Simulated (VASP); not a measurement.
# Si2Sb5Se (P4mm) in VASP: single point with PBE

Aim: the single point of Si2Sb5Se with PBE.

All numbers are computed with VASP 6.6.1; they aren't measurements. Logs are shortened: lines on timing, memory, paths and dates and some standing lists are left out, and cuts for length are marked.

## (1) The cell of the first run

Symmetry: P4mm, No. 99, tetragonal system. Conventional cell: a = 7.120 Å, b = 7.120 Å, c = 4.403 Å, α = 90.00°, β = 90.00°, γ = 90.00°. Within 3.8 Å of Si (site symmetry 2mm) lie 6 Sb at 2.81 to 3.77 Å. Sb (site symmetry m) has 1 Se at 2.80 Å and 2 Si at 2.81 Å and 6 Sb at 3.06 to 3.73 Å within 3.8 Å. Sb (site symmetry 4mm) has 8 Sb at 3.06 to 3.47 Å and 4 Si at 3.77 Å within 4.0 Å. Se (site symmetry 4mm) has 4 Sb at 2.80 Å within 3.7 Å.

The cell was generated, and may not be a known phase.

## (2) Single point, PBE

Input file INCAR:

```
SYSTEM = Si2Sb5Se
PREC     = Accurate       ! precision mode
ENCUT    = 500            ! plane-wave cutoff, eV
EDIFF    = 1E-6           ! SCF threshold, eV
ISMEAR   = 0              ! smearing method
SIGMA    = 0.2            ! smearing width, eV
LREAL    = .FALSE.        ! projectors in reciprocal space
LASPH    = .TRUE.         ! aspherical terms in the spheres
NELM     = 120            ! most SCF steps
ALGO     = Normal         ! electronic algorithm
ISIF     = 2              ! what is computed and relaxed
LWAVE    = .FALSE.        ! write WAVECAR
LCHARG   = .FALSE.        ! write CHGCAR
GGA      = PE             ! functional
NBANDS   = 30             ! bands
GGA_COMPAT= .FALSE.
```

Input file KPOINTS:

```
Automatic mesh
0
G
  3 3 3
  0 0 0
```

Input file POSCAR:

```
Si2Sb5Se
1.0
    7.1200254272      0.0000000000      0.0000000000
    0.0000000000      7.1200254272      0.0000000000
    0.0000000000      0.0000000000      4.4031258339
Si Sb Se
2 5 1
Direct
    0.5000000000      0.0000000000      0.3310180404
    0.0000000000      0.5000000000      0.3310180404
    0.2619920820      0.2619920820      0.6154580241
    0.7380079180      0.7380079180      0.6154580241
    0.7380079180      0.2619920820      0.6154580241
    0.2619920820      0.7380079180      0.6154580241
    0.5000000000      0.5000000000      0.0460030973
    0.0000000000      0.0000000000      0.8315154653
```

Potentials or basis: VASP PAW PBE potentials, release 64 (Si, Sb, Se).

Launch:

```
$ cat potpaw_PBE.64/Si/POTCAR potpaw_PBE.64/Sb/POTCAR potpaw_PBE.64/Se/POTCAR > POTCAR
$ mpirun -np 1 vasp_std > vasp.out
```

OUTCAR:

```text
SYSTEM = Si2Sb5Se
   PREC = Accurate
   ENCUT = 500
   EDIFF = 1E-6
   ISMEAR = 0
   LREAL = .FALSE.
   LASPH = .TRUE.
   NELM = 120
   ISIF = 2
   GGA = PE

 ion  position               nearest neighbor table
   1  0.500  0.000  0.331-   3 2.81   4 2.81   5 2.81   6 2.81
   2  0.000  0.500  0.331-   3 2.81   4 2.81   5 2.81   6 2.81
   3  0.262  0.262  0.615-   8 2.80   2 2.81   1 2.81   7 3.06   5 3.39   6 3.39   7 3.47   6 3.73
                             5 3.73
   4  0.738  0.738  0.615-   8 2.80   2 2.81   1 2.81   7 3.06   5 3.39   6 3.39   7 3.47   5 3.73
                             6 3.73
   5  0.738  0.262  0.615-   8 2.80   2 2.81   1 2.81   7 3.06   3 3.39   4 3.39   7 3.47   3 3.73
                             4 3.73
   6  0.262  0.738  0.615-   8 2.80   2 2.81   1 2.81   7 3.06   3 3.39   4 3.39   7 3.47   3 3.73
                             4 3.73
   7  0.500  0.500  0.046-   3 3.06   4 3.06   5 3.06   6 3.06   3 3.47   4 3.47   5 3.47   6 3.47

   8  0.000  0.000  0.832-   3 2.80   4 2.80   5 2.80   6 2.80

  LATTYP: Found a simple tetragonal cell.
 ALAT       =     7.1200254272
 C/A-ratio  =     0.6184143412

  Lattice vectors:

 A1 = (   7.1200254272,   0.0000000000,   0.0000000000)
 A2 = (   0.0000000000,   7.1200254272,   0.0000000000)
 A3 = (   0.0000000000,   0.0000000000,   4.4031258339)

Analysis of symmetry for initial positions (statically):
=====================================================================
 Subroutine PRICEL returns:
 Original cell was already a primitive cell.

 Routine SETGRP: Setting up the symmetry group for a
 simple tetragonal supercell.

 Subroutine GETGRP returns: Found  8 space group operations
 (whereof  8 operations were pure point group operations)
 out of a pool of 16 trial point group operations.

The static configuration has the point symmetry C_4v.

Analysis of symmetry for dynamics (positions and initial velocities):
=====================================================================
 Subroutine PRICEL returns:
 Original cell was already a primitive cell.

 Routine SETGRP: Setting up the symmetry group for a
 simple tetragonal supercell.

 Subroutine GETGRP returns: Found  8 space group operations
 (whereof  8 operations were pure point group operations)
 out of a pool of 16 trial point group operations.

The dynamic configuration has the point symmetry C_4v.

 Subroutine INISYM returns: Found  8 space group operations
 (whereof  8 operations are pure point group operations),
 and found     1 'primitive' translations

[... 94 lines left out ...]
   ISYM   =      2    0-nonsym 1-usesym 2-fastsym
   POTIM  = 0.5000    time-step for ionic-motion
   TEBEG  =    0.0;   TEEND  =   0.0 temperature during run
   PSTRESS=    0.0 pullay stress
   NELECT =      39.0000    total number of electrons
   NUPDOWN=      -1.0000    fix difference up-down
   EMIN   =  10.00;   EMAX   =-10.00  energy-range for DOS
   EFERMI =   0.00;   METHOD = LEGACY
   ISMEAR =     0;   SIGMA  =   0.20  broadening in eV -4-tet -1-fermi 0-gaus
   EFERMI_NEDOS =   21; number of points for ismear=-14 and -15
   IALGO  =     38    algorithm
   IMIX   =      4    mixing-type and parameters
     AMIX     =   0.40;   BMIX     =  1.00
     AMIX_MAG =   1.60;   BMIX_MAG =  1.00
  volume/ion in A,a.u.               =      27.90       188.29
  Fermi-wavevector in a.u.,A,eV,Ry     =   0.915212  1.729500 11.396413  0.837613
  Thomas-Fermi vector in A             =   2.039927
   LORBIT       =      0    0 simple, 1 ext, 2 COOP (PROOUT), +10 PAW based schemes
   GGA     = PE    functional components
   LHFCALC =     F    Hartree Fock is set to
   AEXX    =    0.0000 exact exchange contribution
   IVDW    =     0    specifies the selected vdW correction
   LEPSILON=     F    determine dielectric tensor
   LRPA    =     F    only Hartree local field effects (RPA)
 non-spin polarized calculation
 Gauss-broadening in eV      SIGMA  =   0.20
  energy-cutoff  :      500.00
  volume of cell :      223.22
 maximum number of plane-waves:      5679
 NGX is ok and might be reduce to    54

 number of electron      38.9999999 magnetization

 Free energy of the ion-electron system (eV)
  ---------------------------------------------------
  ext. energy  EPLUGINS =         0.00000000
  ---------------------------------------------------
  free energy    TOTEN  =       -32.24604849 eV

  energy without entropy =      -32.19626224  energy(sigma->0) =      -32.22115536

 E-fermi :   6.1264     XC(G=0):  -9.4036

 val. band max:        5.7897443575   @ k =   0.3333   0.3333   0.0000
 cond. band min:       6.1353045578   @ k =   0.3333   0.0000   0.3333
 fundamental gap:      0.3455602003
 Fermi energy:         6.1264449418

 k-point     1 :       0.0000    0.0000    0.0000
  band No.  band energies     occupation
      1      -7.6721      2.00000
      2      -5.5849      2.00000
      3      -3.7983      2.00000
      4      -3.7983      2.00000
      5      -2.3149      2.00000
      6      -2.1865      2.00000
[... 187 lines left out ...]
     29       9.6987      0.00000
     30      10.1472      0.00000

------------------------ aborting loop because EDIFF is reached ----------------------------------------

  FORCE on cell =-STRESS in cart. coord.  units (eV):
  Direction    XX          YY          ZZ          XY          YZ          ZX
  --------------------------------------------------------------------------------------
  -------------------------------------------------------------------------------------
  Total        0.4060061      0.4060061      0.1408883      0.0000000      0.0000000      0.0000000
  in kB        2.9141971      2.9141971      1.0112564      0.0000000      0.0000000      0.0000000
  external PRESSURE =       2.2798835 kB  Pullay stress =       0.0000000 kB

 VOLUME and BASIS-vectors are now :
 -----------------------------------------------------------------------------
  energy-cutoff  :      500.00
  volume of cell :      223.22
      direct lattice vectors                 reciprocal lattice vectors
     7.120025427  0.000000000  0.000000000     0.140448937  0.000000000  0.000000000
     0.000000000  7.120025427  0.000000000     0.000000000  0.140448937  0.000000000
     0.000000000  0.000000000  4.403125834     0.000000000  0.000000000  0.227111384

 POSITION                                       TOTAL-FORCE (eV/Angst)
 -----------------------------------------------------------------------------------
      3.56001      0.00000      1.45751        -0.000000     -0.000000     -0.048431
      0.00000      3.56001      1.45751        -0.000000      0.000000     -0.048431
      1.86539      1.86539      2.70994        -0.003725     -0.003725      0.023179
      5.25464      5.25464      2.70994         0.003725      0.003725      0.023179
      5.25464      1.86539      2.70994         0.003725     -0.003725      0.023179
      1.86539      5.25464      2.70994        -0.003725      0.003725      0.023179
      3.56001      3.56001      0.20256        -0.000000     -0.000000     -0.043951
      0.00000      0.00000      3.66127         0.000000      0.000000      0.048097
 -----------------------------------------------------------------------------------
    total drift:                               -0.000000     -0.000000      0.001871

  FREE ENERGIE OF THE ION-ELECTRON SYSTEM (eV)
  ---------------------------------------------------
  free  energy   TOTEN  =       -32.2460484892 eV

  energy  without entropy=      -32.1962622383  energy(sigma->0) =      -32.22115536
```

OSZICAR:

```text
N       E                     dE             d eps       ncg     rms          rms(c)
DAV:   1     0.169183205684E+03    0.16918E+03   -0.12768E+04   360   0.992E+02
DAV:   2    -0.171165964610E+02   -0.18630E+03   -0.17920E+03   418   0.164E+02
DAV:   3    -0.321757574480E+02   -0.15059E+02   -0.14578E+02   460   0.499E+01
DAV:   4    -0.325089450761E+02   -0.33319E+00   -0.33138E+00   448   0.771E+00
DAV:   5    -0.325136595228E+02   -0.47144E-02   -0.47132E-02   456   0.109E+00    0.639E+00
DAV:   6    -0.322633239903E+02    0.25034E+00   -0.48245E-01   448   0.267E+00    0.388E+00
DAV:   7    -0.322478611922E+02    0.15463E-01   -0.23812E-01   418   0.170E+00    0.106E+00
DAV:   8    -0.322456020616E+02    0.22591E-02   -0.13687E-02   428   0.529E-01    0.335E-01
DAV:   9    -0.322459525041E+02   -0.35044E-03   -0.33854E-03   428   0.246E-01    0.884E-02
DAV:  10    -0.322460188360E+02   -0.66332E-04   -0.19016E-04   450   0.651E-02    0.452E-02
DAV:  11    -0.322460485391E+02   -0.29703E-04   -0.52576E-05   402   0.358E-02    0.118E-02
DAV:  12    -0.322460484892E+02    0.49908E-07   -0.45256E-06   426   0.974E-03
   1 F= -.32246048E+02 E0= -.32221155E+02  d E =-.497863E-01
```

stdout:

```text
POSCAR found type information on POSCAR SiSbSe
 POSCAR found :  3 types and       8 ions
 scaLAPACK will be used
 LDA part: xc-table for (Slater+PW92), standard interpolation
 POSCAR, INCAR and KPOINTS ok, starting setup
 FFT: planning ... GRIDC
 FFT: planning ... GRID_SOFT
 FFT: planning ... GRID
 WAVECAR not read
 entering main loop
```

It took 74 s on 1 thread of Intel Xeon 8481C, shared host; peak memory 0.3 GiB.

What came out:

```yaml
Free_energy: -32.2460 eV
Pressure: 0.2 GPa
Largest_force: 0.048 eV/Å
Band_gap_on_the_k_mesh: zero (an odd number of electrons rules out a gap without spin polarisation)
```

Forces in eV/Å, atoms in the order of the input:
```
Si   0.000  0.000 -0.048
Si   0.000  0.000 -0.048
Sb  -0.004 -0.004  0.023
Sb   0.004  0.004  0.023
Sb   0.004 -0.004  0.023
Sb  -0.004  0.004  0.023
Sb   0.000  0.000 -0.044
Se   0.000  0.000  0.048
```

Caveat: the k points lie up to 0.48 Å⁻¹ apart, too coarse for converged energies and pressures of a metal; spin-orbit coupling is left out, which moves the levels of the heavy elements; an odd number of electrons without spin polarisation forces a metal; a magnetic or distorted state may lie lower.

The gap in the log of VASP goes by the Fermi energy; the results here count the filled bands.